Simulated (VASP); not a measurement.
# Al14Ag in VASP: notebook, part 2 of 2

VASP 6.6.1. The steps go on from the part before.

**3. Single point, PBE**

The input, INCAR:

```
SYSTEM = Al14Ag
  PREC = Accurate
  ENCUT = 400
  EDIFF = 1E-6
  ISMEAR = 1
  SIGMA = 0.1
  LREAL = .False.
  LASPH = .True.
  NELM = 120
  ALGO = Normal
  ISIF = 2
  LWAVE = .False.
  LCHARG = .True.
  LDIPOL = .True.
  IDIPOL = 3
  DIPOL = 0.5 0.5 0.500
  GGA = PE
  LELF = .True.
  LVHAR = .True.
  LVACPOTAV = .True.
  NBANDS = 40
  GGA_COMPAT = .False.
  NELMDL = -8
```

The input, KPOINTS:

```
regular mesh
0
Gamma
  9 9 1
  0 0 0
```

The input, POSCAR:

```
Al14Ag
1.0
    4.2859218466      2.4744781319      0.0000000000
   -4.2859218466      2.4744781319      0.0000000000
    0.0000000000      0.0000000000     21.3318491085
Al Ag
14 1
Direct
   -0.0002112680      0.0000000000      0.2782552974
    0.3335446013      0.6668779346      0.2782552974
    0.6666666667      0.3331220654      0.2782552974
    0.3333605844      1.0000000000      0.3889788191
    0.6666666667      0.6666939177      0.3889788191
   -0.0000272510      0.3333060823      0.3889788191
    0.0000000000      0.6666666667      0.4999990449
    0.3333333333      0.3333333333      0.4999990449
   -0.0000271505      0.0000000000      0.6110193168
    0.3333604838      0.6666938171      0.6110193168
    0.6666666667      0.3333061829      0.6110193168
    0.3335446728      1.0000000000      0.7217427555
    0.6666666667      0.6668780061      0.7217427555
   -0.0002113395      0.3331219939      0.7217427555
    0.6666666667      1.0000000000      0.4999992078
```

Potentials or basis: VASP PAW PBE potentials, release 64 (Al, Ag).

On the command line:

```console
> cat potpaw_PBE.64/Al/POTCAR potpaw_PBE.64/Ag/POTCAR > POTCAR
> mpirun -np 1 vasp_std > vasp.out
```

OUTCAR:

```text
SYSTEM = Al14Ag
   PREC = Accurate
   ENCUT = 400
   EDIFF = 1E-6
   ISMEAR = 1
   LREAL = .False.
   LASPH = .True.
   NELM = 120
   ISIF = 2
   GGA = PE
   NELMDL = -8

 ion  position               nearest neighbor table
   1  1.000  0.000  0.278-   3 2.86   2 2.86   3 2.86   2 2.86   2 2.86   3 2.86   6 2.88   5 2.88
                             4 2.88
   2  0.334  0.667  0.278-   1 2.86   3 2.86   3 2.86   3 2.86   1 2.86   1 2.86   4 2.88   5 2.88
                             6 2.88
   3  0.667  0.333  0.278-   1 2.86   2 2.86   2 2.86   2 2.86   1 2.86   1 2.86   6 2.88   4 2.88
                             5 2.88
   4  0.333  0.000  0.389-   5 2.86   6 2.86   6 2.86   5 2.86   5 2.86   6 2.86   2 2.88   3 2.88
                             1 2.88  15 2.89   8 2.89   7 2.89
   5  0.667  0.667  0.389-   4 2.86   6 2.86   6 2.86   4 2.86   4 2.86   6 2.86   1 2.88   2 2.88
                             3 2.88  15 2.89   7 2.89   8 2.89
   6  1.000  0.333  0.389-   5 2.86   4 2.86   4 2.86   5 2.86   5 2.86   4 2.86   1 2.88   3 2.88
                             2 2.88  15 2.89   8 2.89   7 2.89
   7  0.000  0.667  0.500-  15 2.86   8 2.86   8 2.86   8 2.86  15 2.86  15 2.86   5 2.89   4 2.89
                             6 2.89   9 2.89  11 2.89  10 2.89
   8  0.333  0.333  0.500-   7 2.86  15 2.86   7 2.86  15 2.86   7 2.86  15 2.86   6 2.89   4 2.89
                             5 2.89  10 2.89   9 2.89  11 2.89
   9  1.000  0.000  0.611-  11 2.86  10 2.86  11 2.86  10 2.86  10 2.86  11 2.86  13 2.88  14 2.88
                            12 2.88  15 2.89   7 2.89   8 2.89
  10  0.333  0.667  0.611-   9 2.86  11 2.86  11 2.86  11 2.86   9 2.86   9 2.86  12 2.88  13 2.88
                            14 2.88  15 2.89   8 2.89   7 2.89
  11  0.667  0.333  0.611-   9 2.86  10 2.86  10 2.86  10 2.86   9 2.86   9 2.86  14 2.88  12 2.88
                            13 2.88  15 2.89   7 2.89   8 2.89
  12  0.334  0.000  0.722-  14 2.86  13 2.86  13 2.86  13 2.86  14 2.86  14 2.86  10 2.88  11 2.88
                             9 2.88
  13  0.667  0.667  0.722-  12 2.86  14 2.86  14 2.86  12 2.86  12 2.86  14 2.86   9 2.88  10 2.88
                            11 2.88
  14  1.000  0.333  0.722-  12 2.86  13 2.86  13 2.86  12 2.86  12 2.86  13 2.86  11 2.88   9 2.88
                            10 2.88
  15  0.667  0.000  0.500-   7 2.86   8 2.86   8 2.86   7 2.86   7 2.86   8 2.86   9 2.89  11 2.89
                            10 2.89   5 2.89   4 2.89   6 2.89

  LATTYP: Found a hexagonal cell.
 ALAT       =     4.9489562637
 C/A-ratio  =     4.3103733336

[... 198 lines left out ...]

 val. band max:        2.7486038486   @ k =   0.3333   0.1111   0.0000
 cond. band min:       2.7624489590   @ k =   0.2222  -0.0000   0.0000
 fundamental gap:      0.0138451104
 Fermi energy:         2.7578194256

 k-point     1 :       0.0000    0.0000    0.0000
  band No.  band energies     occupation
      1      -7.9703      2.00000
      2      -7.4435      2.00000
      3      -6.2350      2.00000
      4      -4.8022      2.00000
      5      -3.7343      2.00000
      6      -3.4014      2.00000
[... 481 lines left out ...]
     37       5.6649      0.00000
     38       5.6649      0.00000
 [bands above 38 left out]

------------------------ aborting loop because EDIFF is reached ----------------------------------------

  FORCE on cell =-STRESS in cart. coord.  units (eV):
  Direction    XX          YY          ZZ          XY          YZ          ZX
  --------------------------------------------------------------------------------------
  -------------------------------------------------------------------------------------
  Total       -3.7599590     -3.7599590     -0.0988527      0.0000000     -0.0000000      0.0000000
  in kB      -13.3139622    -13.3139622     -0.3500362      0.0000000     -0.0000000      0.0000000
  external PRESSURE =      -8.9926536 kB  Pullay stress =       0.0000000 kB

 VOLUME and BASIS-vectors are now :
 -----------------------------------------------------------------------------
  energy-cutoff  :      400.00
  volume of cell :      452.47
      direct lattice vectors                 reciprocal lattice vectors
     4.285921847  2.474478132  0.000000000     0.116661017  0.202062808  0.000000000
    -4.285921847  2.474478132  0.000000000    -0.116661017  0.202062808  0.000000000
     0.000000000  0.000000000 21.331849108     0.000000000  0.000000000  0.046878261

 POSITION                                       TOTAL-FORCE (eV/Angst)
 -----------------------------------------------------------------------------------
      4.28502      2.47396      5.93570         0.001644      0.000949     -0.001107
     -1.42864      2.47552      5.93570         0.000000     -0.001899     -0.001107
      1.42955      2.47396      5.93570        -0.001644      0.000949     -0.001107
      1.42876      0.82489      8.29764        -0.004498     -0.002597      0.002329
     -0.00012      3.29937      8.29764         0.004498     -0.002597      0.002329
      2.85728      3.29917      8.29764         0.000000      0.005194      0.002329
     -2.85728      1.64965     10.66590         0.000000     -0.000000     -0.000000
      0.00000      1.64965     10.66590         0.000000     -0.000000     -0.000000
      4.28581      2.47441     13.03417         0.004498      0.002597     -0.002329
     -1.42864      2.47461     13.03417         0.000000     -0.005194     -0.002329
      1.42876      2.47441     13.03417        -0.004498      0.002597     -0.002329
      1.42955      0.82535     15.39611        -0.001644     -0.000949      0.001107
     -0.00091      3.29983     15.39611         0.001644     -0.000949      0.001107
      2.85728      3.29826     15.39611         0.000000      0.001899      0.001107
      2.85728      1.64965     10.66591         0.000000     -0.000000     -0.000000
 -----------------------------------------------------------------------------------
    total drift:                               -0.000003     -0.000001      0.036488

  FREE ENERGIE OF THE ION-ELECTRON SYSTEM (eV)
  ---------------------------------------------------
  free  energy   TOTEN  =       -52.7621523027 eV

  energy  without entropy=      -52.7539097878  energy(sigma->0) =      -52.75940480

 vacuum level on the upper side and lower side of the slab         6.751         6.743
```

OSZICAR:

```text
N       E                     dE             d eps       ncg     rms          rms(c)
DAV:   1     0.136712573154E+03    0.13671E+03   -0.15645E+04   960   0.824E+02
DAV:   2    -0.447372397454E+02   -0.18145E+03   -0.17160E+03  1176   0.153E+02
DAV:   3    -0.553840382803E+02   -0.10647E+02   -0.10264E+02  1288   0.342E+01
[... 15 lines left out ...]
DAV:  19    -0.527617368429E+02   -0.57705E-03   -0.62701E-05  1144   0.636E-02    0.109E-02
DAV:  20    -0.527620856010E+02   -0.34876E-03   -0.27519E-05  1064   0.137E-02    0.652E-03
DAV:  21    -0.527621359947E+02   -0.50394E-04   -0.60086E-06  1032   0.139E-02    0.319E-03
DAV:  22    -0.527621518188E+02   -0.15824E-04   -0.32701E-06   928   0.109E-02    0.590E-04
DAV:  23    -0.527621523027E+02   -0.48393E-06   -0.23435E-07   704   0.223E-03
   1 F= -.52762152E+02 E0= -.52759405E+02  d E =-.824251E-02
```

stdout:

```text
POSCAR found type information on POSCAR AlAg
 POSCAR found :  2 types and      15 ions
 scaLAPACK will be used
 LDA part: xc-table for (Slater+PW92), standard interpolation
 POSCAR, INCAR and KPOINTS ok, starting setup
 FFT: planning ... GRIDC
 FFT: planning ... GRID_SOFT
 FFT: planning ... GRID
 WAVECAR not read
 entering main loop
 -----------------------------------------------------------------------------
|                                                                             |
|           W    W    AA    RRRRR   N    N  II  N    N   GGGG   !!!           |
|           W    W   A  A   R    R  NN   N  II  NN   N  G    G  !!!           |
|           W    W  A    A  R    R  N N  N  II  N N  N  G       !!!           |
|           W WW W  AAAAAA  RRRRR   N  N N  II  N  N N  G  GGG   !            |
|           WW  WW  A    A  R   R   N   NN  II  N   NN  G    G                |
|           W    W  A    A  R    R  N    N  II  N    N   GGGG   !!!           |
|                                                                             |
|     Did not find any points to average over, which means that no vacuum     |
|     field-free region was found. Please increase the size of  your cell     |
|     in the dimension of the dipole correction to obtain accurate            |
|     workfunction values.                                                    |
|                                                                             |
 -----------------------------------------------------------------------------
```

Run time: 4.6 min. Hardware: 1 thread of Intel Xeon 8481C, shared host; peak memory 0.44 GiB.

What came out:

```yaml
Free_energy: -52.7622 eV
Largest_force: 0.006 eV/Å
Band_gap_on_the_k_mesh: zero (an odd number of electrons rules out a gap without spin polarisation)
```

Forces on the atoms (eV/Å):
```
Al   0.002  0.001 -0.001
Al   0.000 -0.002 -0.001
Al  -0.002  0.001 -0.001
Al  -0.004 -0.003  0.002
Al   0.004 -0.003  0.002
Al   0.000  0.005  0.002
Al   0.000  0.000  0.000
Al   0.000  0.000  0.000
Al   0.004  0.003 -0.002
Al   0.000 -0.005 -0.002
Al  -0.004  0.003 -0.002
Al  -0.002 -0.001  0.001
Al   0.002 -0.001  0.001
Al   0.000  0.002  0.001
Ag   0.000  0.000  0.000
```

The gap in the log of VASP goes by the Fermi energy; the results here count the filled bands.